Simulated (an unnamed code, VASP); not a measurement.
## Ge in VASP and in the unnamed code

```xyz
2
Lattice="0.0000 2.8148 2.8148 2.8148 0.0000 2.8148 2.8148 2.8148 0.0000" Properties=species:S:1:pos:R:3 pbc="T T T"
Ge    2.8148    2.8148    2.8148
Ge    4.2222    4.2222    4.2222
```

Alike in both runs: task single point; functional LDA; k mesh 10 × 10 × 10; occupations fermi-dirac, width 0.05 eV; no spin polarisation.

|  | VASP | unnamed code |
| --- | --- | --- |
| version | VASP 6.6.1 | unnamed code |
| potentials or method | VASP PAW LDA potentials, release 64 (Ge_d), cutoff 520 eV | plane waves (420 eV) with PAW, scalar-relativistic |
| valence electrons in the cell | 28 | 28 |

```csv
,VASP,unnamed code,unnamed code less VASP
pressure (GPa),-0.1,-0.3,-0.20
```

LDA's correlation is that of Perdew and Zunger in VASP and of Perdew and Wang (1992) in the unnamed code.

Time and hardware:

|  | VASP | unnamed code |
| --- | --- | --- |
| wall time | not given | 1.7 s |
| run on | 1 core | 2 threads |
| processor | Intel Xeon 8259CL | Arm Neoverse V1 |
| launch command | `mpirun -np 1 vasp_std > vasp.out` | `dft run input.yaml --threads 2 --pin off --max-ram 5120MiB --backend cpu --events-out ev --progress --plain --runs-dir out` |

Each time is that of a single run on a host shared with other jobs, which can slow it. A run may also have computed things that aren't shown. The unnamed code was a development build.
